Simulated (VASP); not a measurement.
Here is a VASP 6.6.1 calculation.

File INCAR:

```
PREC     = Accurate       # precision mode
ENCUT    = 520            # plane-wave cutoff, eV
EDIFF    = 1E-6           # SCF threshold, eV
ISMEAR   = 0              # smearing method
SIGMA    = 0.1            # smearing width, eV
LREAL    = F              # projectors in reciprocal space
LASPH    = T              # aspherical terms in the spheres
NELM     = 100            # most SCF steps
ALGO     = Fast           # electronic algorithm
ISIF     = 2              # what is computed and relaxed
LWAVE    = F              # write WAVECAR
LCHARG   = F              # write CHGCAR
GGA      = PS             # functional
NBANDS   = 46             # bands
```

KPOINTS

```
Automatic mesh
0
Gamma
  8 8 8
```

Contents of POSCAR:

```
AlCu3
1.0
    4.0672655417      0.0000000000      0.0000000000
    0.0000000000      4.9774754444      0.0000000000
    0.0000000000      0.0000000000      4.3539237012
Al Cu
2 6
Direct
    0.0000000000      0.0000000000      0.6638041459
    0.5000000000      0.5000000000      0.3361958541
    0.0000000000      0.5000000000      0.6672544052
    0.5000000000      0.0000000000      0.3327455948
    0.0000000000      0.2509066340      0.1636718407
    0.0000000000      0.7490933660      0.1636718407
    0.5000000000      0.2490933660      0.8363281593
    0.5000000000      0.7509066340      0.8363281593
```

Potentials or basis: VASP PAW PBE potentials, release 64 (Al, Cu).

Command:

```bash
$ cat potpaw_PBE.64/Al/POTCAR potpaw_PBE.64/Cu/POTCAR > POTCAR
$ mpirun -np 1 vasp_std > vasp.out
```

(1) What does it give for the pressure?

(2) Predict the band gap on the k mesh.

Results:

(1) 15.6 GPa.

(2) zero (bands 36 and 37 overlap by 4.26 eV).

Caveat: the cell stands under pressure; the PAW data sets were made with another functional, which shifts forces and pressure a little.

The PBEsol single point behind this (8 atoms in its input) took 14 min on one MPI rank of Intel Xeon 8259CL. The host was shared with other jobs, which can slow a run.
